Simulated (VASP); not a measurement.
# PW7S16 (a cell with a defect) in VASP: a series of runs

PW7S16 (a cell with a defect) is run at these levels: PBE; tasks: single point, relaxation of the atoms.

Program: VASP 6.6.1. These are calculated values, not measurements. Logs are shortened: lines on timing, memory, paths and dates and some standing lists are left out, and cuts for length are marked.

## Step 1: The cell of the first run

The cell holds a defect, 24 atoms: a = 6.360 Å, b = 6.360 Å, c = 12.500 Å, α = 90.00°, β = 90.00°, γ = 120.00°.

## Step 2: Single point, PBE

Input file INCAR:

```
SYSTEM = PW7S16
  ALGO = Normal
  EDIFF = 1E-6
  ENCUT = 520
  GGA = PE
  ISIF = 2
  ISMEAR = -1
  LASPH = .True.
  LCHARG = .False.
  LREAL = Auto
  LUSENCCL = .False.
  LWAVE = .False.
  NBANDS = 118
  NELECT = 198.0
  NELM = 100
  PREC = Accurate
  SIGMA = 0.01
```

Input file KPOINTS:

```
k-points
0
Gamma
  4 4 2
  0 0 0
```

Input file POSCAR:

```
PW7S16
1.0
    6.3600000000      0.0000000000      0.0000000000
   -3.1800000000      5.5079215680      0.0000000000
    0.0000000000      0.0000000000     12.5000000000
P W S
1 7 16
Direct
    0.1666666667      0.3333333333      0.2500000000
    0.1705073947      0.8352536974      0.2500000000
    0.6647463026      0.3294926053      0.2500000000
    0.6647463026      0.8352536974      0.2500000000
    0.3333075287      0.1666924713      0.7500000000
    0.3333075287      0.6666150574      0.7500000000
    0.8333849426      0.1666924713      0.7500000000
    0.8333333333      0.6666666667      0.7500000000
    0.1666666667      0.3333333333      0.6250917628
    0.1667076820      0.8333538410      0.6249345247
    0.6666461590      0.3332923180      0.6249345247
    0.6666461590      0.8333538410      0.6249345247
    0.3315839974      0.1684160026      0.1281493823
    0.3315839974      0.6631679949      0.1281493823
    0.8368320051      0.1684160026      0.1281493823
    0.8333333333      0.6666666667      0.1257461160
    0.1666666667      0.3333333333      0.8749082372
    0.1667076820      0.8333538410      0.8750654753
    0.6666461590      0.3332923180      0.8750654753
    0.6666461590      0.8333538410      0.8750654753
    0.3315839974      0.1684160026      0.3718506177
    0.3315839974      0.6631679949      0.3718506177
    0.8368320051      0.1684160026      0.3718506177
    0.8333333333      0.6666666667      0.3742538840
```

Potentials or basis: VASP PAW PBE potentials, release 64 (P, W_sv, S).

Run with:

```bash
cat potpaw_PBE.64/P/POTCAR potpaw_PBE.64/W_sv/POTCAR potpaw_PBE.64/S/POTCAR > POTCAR
mpirun -np 1 vasp_std > vasp.out
```

OUTCAR:

```text
SYSTEM = PW7S16
   EDIFF = 1E-6
   ENCUT = 520
   GGA = PE
   ISIF = 2
   ISMEAR = -1
   LASPH = .True.
   LREAL = Auto
   NELECT = 198.0
   NELM = 100
   PREC = Accurate

 ion  position               nearest neighbor table
   1  0.167  0.333  0.250-  13 2.37  21 2.37  14 2.37  22 2.37  15 2.37  23 2.37   2 3.18   3 3.18
                             4 3.18   4 3.18   2 3.18   3 3.18
   2  0.171  0.835  0.250-  13 2.39  21 2.39  14 2.39  22 2.39  16 2.42  24 2.42   3 3.14   4 3.14
                             1 3.18   1 3.18   3 3.22   4 3.22
   3  0.665  0.329  0.250-  13 2.39  15 2.39  21 2.39  23 2.39  16 2.42  24 2.42   2 3.14   4 3.14
                             1 3.18   1 3.18   4 3.22   2 3.22
   4  0.665  0.835  0.250-  15 2.39  23 2.39  22 2.39  14 2.39  16 2.42  24 2.42   3 3.14   2 3.14
                             1 3.18   1 3.18   3 3.22   2 3.22
   5  0.333  0.167  0.750-   9 2.41  17 2.41  10 2.41  18 2.41  11 2.41  19 2.41   6 3.18   7 3.18
                             8 3.18   8 3.18   6 3.18   7 3.18
   6  0.333  0.667  0.750-   9 2.41  17 2.41  10 2.41  18 2.41  12 2.41  20 2.41   5 3.18   7 3.18
                             8 3.18   8 3.18   5 3.18   7 3.18
   7  0.833  0.167  0.750-   9 2.41  17 2.41  12 2.41  20 2.41  19 2.41  11 2.41   6 3.18   5 3.18
                             8 3.18   8 3.18   6 3.18   5 3.18
   8  0.833  0.667  0.750-  12 2.41  20 2.41  19 2.41  11 2.41  10 2.41  18 2.41   7 3.18   6 3.18
                             5 3.18   5 3.18   7 3.18   6 3.18
   9  0.167  0.333  0.625-   5 2.41   6 2.41   7 2.41
  10  0.167  0.833  0.625-   5 2.41   6 2.41   8 2.41
  11  0.667  0.333  0.625-   7 2.41   5 2.41   8 2.41
  12  0.667  0.833  0.625-   7 2.41   6 2.41   8 2.41
  13  0.332  0.168  0.128-   1 2.37   2 2.39   3 2.39
  14  0.332  0.663  0.128-   1 2.37   2 2.39   4 2.39
[... 8 lines left out ...]
  23  0.837  0.168  0.372-   1 2.37   4 2.39   3 2.39
  24  0.833  0.667  0.374-   3 2.42   4 2.42   2 2.42

  LATTYP: Found a hexagonal cell.
 ALAT       =     6.3600000000
 C/A-ratio  =     1.9654088050

  Lattice vectors:

 A1 = (   6.3600000000,   0.0000000000,   0.0000000000)
 A2 = (  -3.1800000000,   5.5079215680,   0.0000000000)
 A3 = (   0.0000000000,   0.0000000000,  12.5000000000)

Analysis of symmetry for initial positions (statically):
=====================================================================
 Subroutine PRICEL returns:
 Original cell was already a primitive cell.

 Routine SETGRP: Setting up the symmetry group for a
 hexagonal supercell.

 Subroutine GETGRP returns: Found 12 space group operations
 (whereof  2 operations were pure point group operations)
 out of a pool of 24 trial point group operations.

[... 150 lines left out ...]
   ISYM   =      2    0-nonsym 1-usesym 2-fastsym
   POTIM  = 0.5000    time-step for ionic-motion
   TEBEG  =    0.0;   TEEND  =   0.0 temperature during run
   PSTRESS=    0.0 pullay stress
   NELECT =     198.0000    total number of electrons
   NUPDOWN=      -1.0000    fix difference up-down
   EMIN   =  10.00;   EMAX   =-10.00  energy-range for DOS
   EFERMI =   0.00;   METHOD = LEGACY
   ISMEAR =    -1;   SIGMA  =   0.01  broadening in eV -4-tet -1-fermi 0-gaus
   EFERMI_NEDOS =   21; number of points for ismear=-14 and -15
   IALGO  =     38    algorithm
   IMIX   =      4    mixing-type and parameters
     AMIX     =   0.40;   BMIX     =  1.00
     AMIX_MAG =   1.60;   BMIX_MAG =  1.00
  volume/ion in A,a.u.               =      18.24       123.12
  Fermi-wavevector in a.u.,A,eV,Ry     =   1.256546  2.374527 21.482333  1.578907
  Thomas-Fermi vector in A             =   2.390248
   LORBIT       =      0    0 simple, 1 ext, 2 COOP (PROOUT), +10 PAW based schemes
   GGA     = PE    functional components
   LHFCALC =     F    Hartree Fock is set to
   AEXX    =    0.0000 exact exchange contribution
   IVDW    =     0    specifies the selected vdW correction
   LEPSILON=     F    determine dielectric tensor
   LRPA    =     F    only Hartree local field effects (RPA)
 non-spin polarized calculation
  energy-cutoff  :      520.00
  volume of cell :      437.88
 maximum number of plane-waves:     11806
 NGX is ok and might be reduce to    48
   NGX = 23   NGY = 23   NGZ = 47

 number of electron     198.0000019 magnetization

 Free energy of the ion-electron system (eV)
  ---------------------------------------------------
  ext. energy  EPLUGINS =         0.00000000
  ---------------------------------------------------
  free energy    TOTEN  =      -183.02372402 eV

  energy without entropy =     -183.01892646  energy(sigma->0) =     -183.02132524

 E-fermi :   6.3830     XC(G=0): -10.6328

 val. band max:        6.3668172208   @ k =   0.2500   0.2500   0.5000
 cond. band min:       6.4024925787   @ k =   0.5000   0.0000   0.0000
 fundamental gap:      0.0356753579
 Fermi energy:         6.3829544260

 k-point     1 :       0.0000    0.0000    0.0000
  band No.  band energies     occupation
      1     -67.8109      2.00000
      2     -67.7980      2.00000
      3     -67.7980      2.00000
      4     -67.6560      2.00000
      5     -67.6402      2.00000
      6     -67.6387      2.00000
[... 901 lines left out ...]
    110       9.1144      0.00000
    111       9.2933      0.00000
 [bands above 111 left out]

------------------------ aborting loop because EDIFF is reached ----------------------------------------

  FORCE on cell =-STRESS in cart. coord.  units (eV):
  Direction    XX          YY          ZZ          XY          YZ          ZX
  --------------------------------------------------------------------------------------
  -------------------------------------------------------------------------------------
  Total        1.5012690      1.5012690     -7.9791576      0.0000000      0.0000000      0.0000000
  in kB        5.4930584      5.4930584    -29.1952871      0.0000000      0.0000000      0.0000000
  external PRESSURE =      -6.0697235 kB  Pullay stress =       0.0000000 kB

 VOLUME and BASIS-vectors are now :
 -----------------------------------------------------------------------------
  energy-cutoff  :      520.00
  volume of cell :      437.88
      direct lattice vectors                 reciprocal lattice vectors
     6.360000000  0.000000000  0.000000000     0.157232704  0.090778344 -0.000000000
    -3.180000000  5.507921568  0.000000000     0.000000000  0.181556688  0.000000000
     0.000000000  0.000000000 12.500000000     0.000000000 -0.000000000  0.080000000

 POSITION                                       TOTAL-FORCE (eV/Angst)
 -----------------------------------------------------------------------------------
      0.00000      1.83597      3.12500         0.000000      0.000000      0.000000
     -1.57168      4.60051      3.12500         0.000153      0.000089      0.000000
      3.18000      1.81482      3.12500         0.000000     -0.000177      0.000000
      1.57168      4.60051      3.12500        -0.000153      0.000089      0.000000
      1.58975      0.91813      9.37500         0.000877     -0.000506      0.000000
     -0.00000      3.67166      9.37500        -0.000000      0.001013      0.000000
[... 16 lines left out ...]
      4.78669      0.92762      4.64813         0.010470      0.006045     -0.015240
      3.18000      3.67195      4.67817         0.000000      0.000000     -0.008168
 -----------------------------------------------------------------------------------
    total drift:                                0.000005     -0.000003      0.000000

  FREE ENERGIE OF THE ION-ELECTRON SYSTEM (eV)
  ---------------------------------------------------
  free  energy   TOTEN  =      -183.0237240243 eV

  energy  without entropy=     -183.0189264638  energy(sigma->0) =     -183.02132524
```

OSZICAR:

```text
N       E                     dE             d eps       ncg     rms          rms(c)
DAV:   1     0.213123403245E+04    0.21312E+04   -0.10454E+05  2104   0.165E+03
DAV:   2    -0.744955006856E+01   -0.21387E+04   -0.20773E+04  2156   0.448E+02
DAV:   3    -0.186419740295E+03   -0.17897E+03   -0.17468E+03  2306   0.121E+02
DAV:   4    -0.193407087221E+03   -0.69873E+01   -0.69225E+01  2240   0.234E+01
DAV:   5    -0.193664537371E+03   -0.25745E+00   -0.25655E+00  2496   0.444E+00    0.713E+01
DAV:   6    -0.184836425386E+03    0.88281E+01   -0.58305E+01  2336   0.229E+01    0.331E+01
DAV:   7    -0.184398849842E+03    0.43758E+00   -0.27926E+01  2312   0.127E+01    0.145E+01
DAV:   8    -0.183080479076E+03    0.13184E+01   -0.59173E+00  2296   0.661E+00    0.495E+00
DAV:   9    -0.183101673281E+03   -0.21194E-01   -0.21599E+00  2376   0.290E+00    0.256E+00
DAV:  10    -0.183029376084E+03    0.72297E-01   -0.12633E-01  2376   0.120E+00    0.135E+00
DAV:  11    -0.183023429084E+03    0.59470E-02   -0.45341E-02  2392   0.625E-01    0.485E-01
DAV:  12    -0.183023906876E+03   -0.47779E-03   -0.32181E-03  2432   0.195E-01    0.300E-01
DAV:  13    -0.183023710934E+03    0.19594E-03   -0.97280E-04  2416   0.147E-01    0.655E-02
DAV:  14    -0.183023703313E+03    0.76203E-05   -0.24238E-04  2296   0.674E-02    0.459E-02
DAV:  15    -0.183023720660E+03   -0.17347E-04   -0.69237E-05  2584   0.303E-02    0.223E-02
DAV:  16    -0.183023723209E+03   -0.25490E-05   -0.18064E-05  2392   0.205E-02    0.126E-02
DAV:  17    -0.183023724024E+03   -0.81487E-06   -0.67330E-06  2056   0.102E-02
   1 F= -.18302372E+03 E0= -.18302133E+03  d E =-.479756E-02
```

Run time: 3 min. Hardware: 1 × NVIDIA H100 80GB with 1 thread of AMD EPYC 7R13 (Zen 3), shared host; peak memory 1.6 GiB.

Results:

```
Free energy   : -183.0237 eV
Largest force : 0.019 eV/Å
```

Forces on the atoms (eV/Å):
```
P    0.000  0.000  0.000
W    0.000  0.000  0.000
W    0.000  0.000  0.000
W    0.000  0.000  0.000
W    0.001 -0.001  0.000
W    0.000  0.001  0.000
W   -0.001 -0.001  0.000
W    0.000  0.000  0.000
S    0.000  0.000 -0.001
S    0.000  0.000 -0.002
S    0.000  0.000 -0.002
S    0.000  0.000 -0.002
S   -0.010  0.006  0.015
S    0.000 -0.012  0.015
S    0.010  0.006  0.015
S    0.000  0.000  0.008
S    0.000  0.000  0.001
S    0.000  0.000  0.002
S    0.000  0.000  0.002
S    0.000  0.000  0.002
S   -0.010  0.006 -0.015
S    0.000 -0.012 -0.015
S    0.010  0.006 -0.015
S    0.000  0.000 -0.008
```

Caveat: the cell carries a net charge on a neutralising background, which shifts energy and pressure; the cell is charged against a uniform background, so pressure and absolute levels hang on convention; spin-orbit coupling is left out, which moves the levels of the heavy elements.

## Step 3: Relaxation of the atoms, PBE

Input file INCAR:

```
PREC     = Accurate       # precision mode
ENCUT    = 520            # plane-wave cutoff, eV
EDIFF    = 1E-7           # SCF threshold, eV
ISMEAR   = -1             # smearing method
SIGMA    = 0.01           # smearing width, eV
LREAL    = Auto         
LASPH    = True           # aspherical terms in the spheres
NELM     = 60             # most SCF steps
ALGO     = Normal         # electronic algorithm
ISIF     = 2              # what is computed and relaxed
LWAVE    = False          # write WAVECAR
LCHARG   = False          # write CHGCAR
GGA      = PE             # functional
IBRION   = 2              # ionic algorithm
NSW      = 60             # ionic steps
EDIFFG   = -0.03          # ionic threshold
NELECT   = 198.0        
LUSENCCL = False
```

Input file KPOINTS:

```
Automatic mesh
0
Gamma
  4 4 2
```

Input file POSCAR:

```
PW7S16
1.0
    6.3600000000      0.0000000000      0.0000000000
   -3.1800000000      5.5079215680      0.0000000000
    0.0000000000      0.0000000000     12.5000000000
P W S
1 7 16
Direct
    0.1666666666      0.3333333334      0.2500000000
    0.1666666666      0.8333333334      0.2500000000
    0.6666666666      0.3333333334      0.2500000000
    0.6666666666      0.8333333334      0.2500000000
    0.3333333334      0.1666666666      0.7500000000
    0.3333333334      0.6666666666      0.7500000000
    0.8333333334      0.1666666666      0.7500000000
    0.8333333334      0.6666666666      0.7500000000
    0.1666666666      0.3333333334      0.6250000000
    0.1666666666      0.8333333334      0.6250000000
    0.6666666666      0.3333333334      0.6250000000
    0.6666666666      0.8333333334      0.6250000000
    0.3333333334      0.1666666666      0.1250000000
    0.3333333334      0.6666666666      0.1250000000
    0.8333333334      0.1666666666      0.1250000000
    0.8333333334      0.6666666666      0.1250000000
    0.1666666666      0.3333333334      0.8750000000
    0.1666666666      0.8333333334      0.8750000000
    0.6666666666      0.3333333334      0.8750000000
    0.6666666666      0.8333333334      0.8750000000
    0.3333333334      0.1666666666      0.3750000000
    0.3333333334      0.6666666666      0.3750000000
    0.8333333334      0.1666666666      0.3750000000
    0.8333333334      0.6666666666      0.3750000000
```

Potentials or basis: VASP PAW PBE potentials, release 64 (P, W_sv, S).

Run with:

```bash
cat potpaw_PBE.64/P/POTCAR potpaw_PBE.64/W_sv/POTCAR potpaw_PBE.64/S/POTCAR > POTCAR
mpirun -np 1 vasp_std > vasp.out
```

It took 20 min on 1 × NVIDIA H100 80GB with 1 thread of AMD EPYC 7R13 (Zen 3), shared host; peak memory 1.6 GiB.

The run converged. Its results:

```
Free energy                  : -183.0237 eV
Energy gained by relaxing    : 4.7 meV/atom
Ionic steps                  : 7
Largest force after relaxing : 0.023 eV/Å
```

Forces in eV/Å, atoms in the order of the input:
```
P    0.000  0.000  0.000
W   -0.003 -0.002  0.000
W    0.000  0.003  0.000
W    0.003 -0.002  0.000
W    0.020 -0.012  0.000
W    0.000  0.023  0.000
W   -0.020 -0.012  0.000
W    0.000  0.000  0.000
S    0.000  0.000 -0.013
S    0.000  0.000  0.005
S    0.000  0.000  0.005
S    0.000  0.000  0.005
S    0.007 -0.004  0.014
S    0.000  0.008  0.014
S   -0.007 -0.004  0.014
S    0.000  0.000 -0.014
S    0.000  0.000  0.013
S    0.000  0.000 -0.005
S    0.000  0.000 -0.005
S    0.000  0.000 -0.005
S    0.007 -0.004 -0.014
S    0.000  0.008 -0.014
S   -0.007 -0.004 -0.014
S    0.000  0.000  0.014
```

Step by step:
| step | energy change (eV) | largest force (eV/Å) | pressure (GPa) |
| --- | --- | --- | --- |
| 1 | 0.0000 | 0.7268 | -1.74 |
| 2 | -0.0918 | 0.3353 | -0.69 |
| 3 | -0.0943 | 0.2769 | -0.85 |
| 4 | -0.1076 | 0.1088 | -0.57 |
| 5 | -0.1087 | 0.1145 | -0.45 |
| 6 | -0.1114 | 0.0486 | -0.55 |
| 7 | -0.1117 | 0.0231 | -0.61 |

Final structure:
```
P W S
1.0
     6.36000    0.00000    0.00000
    -3.18000    5.50792    0.00000
     0.00000    0.00000   12.50000
P W S
1 7 16
Direct
  0.16667 0.33333 0.25000
  0.17068 0.83534 0.25000
  0.66466 0.32932 0.25000
  0.66466 0.83534 0.25000
  0.33325 0.16675 0.75000
  0.33325 0.66650 0.75000
  0.83350 0.16675 0.75000
  0.83333 0.66667 0.75000
  0.16667 0.33333 0.62512
  0.16670 0.83335 0.62492
  0.66665 0.33330 0.62492
  0.66665 0.83335 0.62492
  0.33139 0.16861 0.12816
  0.33139 0.66279 0.12816
  0.83721 0.16861 0.12816
  0.83333 0.66667 0.12592
  0.16667 0.33333 0.87488
  0.16670 0.83335 0.87508
  0.66665 0.33330 0.87508
  0.66665 0.83335 0.87508
  0.33139 0.16861 0.37184
  0.33139 0.66279 0.37184
  0.83721 0.16861 0.37184
  0.83333 0.66667 0.37408
```

Levels at points of the mesh, in eV from the Fermi level:
| k point | band 97 | band 98 | band 99 | band 100 | band 101 | band 102 |
| --- | --- | --- | --- | --- | --- | --- |
| (0.00, 0.00, 0.00) | -0.60 | -0.44 | -0.44 | 0.08 | 1.55 | 2.63 |
| (0.50, 0.00, 0.00) | -0.56 | -0.56 | 0.02 | 0.26 | 1.12 | 1.94 |
| (0.00, 0.00, 0.50) | -0.55 | -0.44 | -0.44 | 0.29 | 1.56 | 2.63 |
| (0.50, 0.00, 0.50) | -0.56 | -0.55 | 0.02 | 0.30 | 1.17 | 1.96 |

Caveat: the cell carries a net charge on a neutralising background, which shifts energy and pressure; the cell is charged against a uniform background, so pressure and absolute levels hang on convention; spin-orbit coupling is left out, which moves the levels of the heavy elements.
